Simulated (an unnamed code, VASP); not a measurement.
One calculation of TiO2, two programs

```
Ti O
1.0
     2.98950    0.00000    0.00000
    -1.49475    2.58898    0.00000
     0.00000    0.00000   28.68269
Ti O
1 2
Cartesian
  0.0000 1.7260 9.0000
  1.4948 0.8630 9.9647
  0.0000 0.0000 8.0353
```

Alike in both runs: functional PBE; k mesh 12 × 12 × 1; occupations gaussian, width 0.02 eV; no spin polarisation.

The unnamed code relaxed the structure, and its values are those at the end. VASP's run is a single point on that final structure, the one shown.

```csv
,VASP,unnamed code
version,VASP 6.6.1,unnamed code
potentials or method,"VASP PAW PBE potentials, release 64 (Ti_sv, O_h), cutoff 910 eV","scalar-relativistic, plane waves, PAW"
valence electrons in the cell,24,24
```

The unnamed code gave:

```
gap on the k mesh at the Fermi level (eV) : 2.73
least direct gap on the mesh (eV)         : 2.89
rms of the force components (eV/Å)        : 0.001
```

**Question.** Which values does VASP return?

**Answer.** gap on the k mesh at the Fermi level (eV): 2.71; least direct gap on the mesh (eV): 2.87; rms of the force components (eV/Å): 0.031.

With one functional, cell and mesh, what is left measures potentials, basis and numerics. The unnamed code's warnings: xc potential rough in thin density.

Noted on VASP's run: the cutoff is short for stress, so the pressure is rough.

How long it took:

|  | unnamed code | VASP |
| --- | --- | --- |
| wall time | 1.3 s | not given |
| run on | 4 threads | 1 core |
| processor | AMD EPYC 9R45 (Zen 5) | Intel Xeon Platinum 8259CL (Skylake/Cascade Lake) |
| launch command | `dft run input.yaml --threads 4 --pin off --max-ram 9216MiB --backend cpu --events-out ev --progress --plain --runs-dir out` | `mpirun -np 1 vasp_std > vasp.out` |

Each run was timed once on a shared host, so it is rough. The unnamed code's time covers its whole relaxation, of 2 steps. The unnamed code was a development build. These times show the scale of the cost.
